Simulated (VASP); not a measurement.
Ta2Co7Ni7: single point with PBE

System: Ta2Co7Ni7.

```xyz
16
Lattice="5.6289 0.2477 0.1288 0.2477 5.7583 -0.1195 0.1288 -0.1195 5.9706" Properties=species:S:1:pos:R:3 pbc="T T T"
Co    3.3573    1.4794    3.7067
Co    2.6067    2.5366    5.8466
Co    0.8441    4.4183    0.8474
Co    3.4075    3.8821    3.8012
Co    5.1886    0.3212    5.8004
Co    1.1017    3.9797    4.3276
Co    2.2203    3.0432    2.1638
Ni    3.2812    5.7673    5.1312
Ni    3.5006    4.5788    0.9300
Ni    1.9964    5.6172    2.5275
Ni    4.8798    2.9534    5.2650
Ni    5.1744    3.1540    2.4835
Ni    3.7999    0.9754    1.6435
Ni    5.2381    5.5191    3.2605
Ta    0.8053    1.6504    4.0571
Ta    1.0699    1.1270    1.0487
```

```yaml
Program: VASP 6.6.1
Task: single point
Functional: PBE
Potentials_or_basis: VASP PAW PBE potentials, release 64 (Co, Ni, Ta_pv)
Cutoff: 400 eV
k_mesh: 1 × 1 × 1, shifted
Occupations: fermi-dirac, width 0.1749 eV
Spin: no spin polarisation
Dipole_correction: no
Mended: yes
Further_INCAR_settings: LREAL = Auto; ALGO = Normal; EDIFF = 1e-06; NBANDS = 92; ISYM = -1
```

```yaml
Pressure: 7.3 GPa
Largest_force: 4.422 eV/Å
Band_gap_on_the_k_mesh: zero (an odd number of electrons rules out a gap without spin polarisation)
```

Forces on the atoms (eV/Å):
```
Co   0.505  1.971  0.449
Co   0.044  0.233 -1.069
Co  -0.611 -1.403 -0.766
Co  -0.419  0.735  0.711
Co   0.327 -0.533 -2.104
Co   1.086  1.232  0.294
Co  -0.667 -0.446  0.512
Ni  -2.106 -0.106  0.205
Ni   0.676 -1.138  0.794
Ni   1.785 -2.549  3.142
Ni  -1.729  0.950  2.709
Ni   0.057 -0.132 -0.990
Ni   0.118  1.341 -1.094
Ni  -0.302 -0.057 -0.628
Ta   2.347 -2.119 -0.443
Ta  -1.113  2.019 -1.724
```

Stress tensor (GPa, compression positive):
```
 2.02 -2.62 -0.47
-2.62  7.66 -1.30
-0.47 -1.30 12.36
```

Levels at points of the mesh, in eV from the Fermi level:
```csv
k point,band 75,band 76,band 77,band 78,band 79,band 80,band 81,band 82
"(0.25, 0.25, 0.25)",-0.22,-0.18,-0.09,-0.06,0.04,0.10,0.18,0.25
```

It took 110 s on 1 thread of Intel(R) Xeon(R) Platinum 8259CL CPU @ 2.50GHz (Skylake/Cascade Lake) (shared host), peak memory 0.25 GiB.

Caveat: the atoms stand as in a frame of molecular dynamics; spin-orbit coupling is left out, which moves the levels of the heavy elements; the run has no spin polarisation. Spin polarisation is off, so any magnetic state and its effect on volume and gap are missing.
